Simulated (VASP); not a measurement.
Input of a VASP 6.6.1 run:

File INCAR:

```
SYSTEM = LiNbO3
ALGO = Normal ; EDIFF = 1E-6
ENCUT = 520 ; GGA = CA
ISIF = 2 ; ISMEAR = 0
LASPH = .True. ; LCHARG = .False.
LREAL = .False. ; LWAVE = .False.
NBANDS = 45 ; NELM = 60
PREC = Accurate ; SIGMA = 0.05
```

The input KPOINTS:

```
k-points
0
Gamma
  6 6 6
  0 0 0
```

Contents of POSCAR:

```
LiNbO3
1.0
    2.4699275221      1.4260133198      4.8045854742
   -2.4699275221      1.4260133198      4.8045854742
    0.0000000000     -2.8520266396      4.8045854742
Li Nb O
2 2 6
Direct
    0.3567148015      0.3567148015      0.3567148015
    0.6432851985      0.6432851985      0.6432851985
    0.1441166009      0.1441166009      0.1441166009
    0.8558833991      0.8558833991      0.8558833991
    0.5602157306      0.9564037440      0.2200140673
    0.2200140673      0.5602157306      0.9564037440
    0.9564037440      0.2200140673      0.5602157306
    0.4397842694      0.0435962560      0.7799859327
    0.7799859327      0.4397842694      0.0435962560
    0.0435962560      0.7799859327      0.4397842694
```

Potentials or basis: VASP PAW LDA potentials, release 64 (Li_sv, Nb_sv, O).

The run is started by

```sh
$ cat potpaw_LDA.64/Li_sv/POTCAR potpaw_LDA.64/Nb_sv/POTCAR potpaw_LDA.64/O/POTCAR > POTCAR
$ mpirun -np 1 vasp_std > vasp.out
```

Q: Predict the largest force.

A: 1.002 eV/Å.

Q: Predict the band gap on the k mesh.

A: 4.09 eV (least direct gap 4.14 eV).

Forces in eV/Å, atoms in the order of the input:
```
Li   0.000  0.000 -0.168
Li   0.000  0.000  0.168
Nb   0.000  0.000  0.528
Nb   0.000  0.000 -0.528
O   -0.242 -0.882  0.410
O    0.885  0.231  0.410
O   -0.643  0.650  0.410
O    0.242  0.882 -0.410
O   -0.885 -0.231 -0.410
O    0.643 -0.650 -0.410
```

Caveat: the cell differs from its parent crystal (strain -0.040 along x and y, +0.040 along z); forces of over 1 eV/Å act on the atoms, so gaps and moduli don't describe the material at rest. A k mesh can miss the band edges.

Run time: the LDA single point behind this (10 atoms in its input) took 9.2 min of wall time on one MPI rank of Intel Xeon 8259CL. The host was shared, so the time is rough.
